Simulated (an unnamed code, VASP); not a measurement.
**Sr4La: VASP beside the unnamed code**

```
Sr La
1.0
    -4.22469    4.22469    4.22469
     4.22469   -4.22469    4.22469
     4.22469    4.22469   -4.22469
Sr La
4 1
Direct
  0.50000 0.50000 0.50000
  0.00000 0.00000 0.50000
  0.00000 0.50000 0.00000
  0.50000 0.00000 0.00000
  0.00000 0.00000 0.00000
```

Alike in both runs: functional PBE; k mesh 6 × 6 × 6; occupations gaussian, width 0.1 eV; no spin polarisation.

The unnamed code relaxed the structure, and its values are those at the end. VASP's run is a single point on that final structure, the one shown.

|  | VASP | unnamed code |
| --- | --- | --- |
| version | VASP 6.6.1 | unnamed code |
| potentials or method | VASP PAW PBE potentials, release 64 (Sr_sv, La) | scalar-relativistic, plane waves, PAW |
| plane-wave cutoff (eV) | 500 | 420 |
| valence electrons in the cell | 51 | 51 |

|  | VASP | unnamed code | unnamed code less VASP |
| --- | --- | --- | --- |
| gap on the k mesh at the Fermi level (eV) | none | none | - |
| pressure (GPa) | 0.0 | 0.0 | -0.01 |

A gap of «none» marks a metal or a gap that the smearing closes. With one functional, cell and mesh, what is left measures potentials, basis and numerics.

Spin-orbit coupling is off throughout.

How long it took:

- unnamed code: 78 s of wall time on 1 thread of an Arm Neoverse N1, started by `dft run input.yaml --threads 1 --pin off --max-ram 2560MiB --backend cpu --events-out ev --progress --plain --runs-dir out`.

Each time is that of a single run on a shared host, so it is rough. The unnamed code's time covers its whole relaxation, of 4 steps. The unnamed code was a development build.
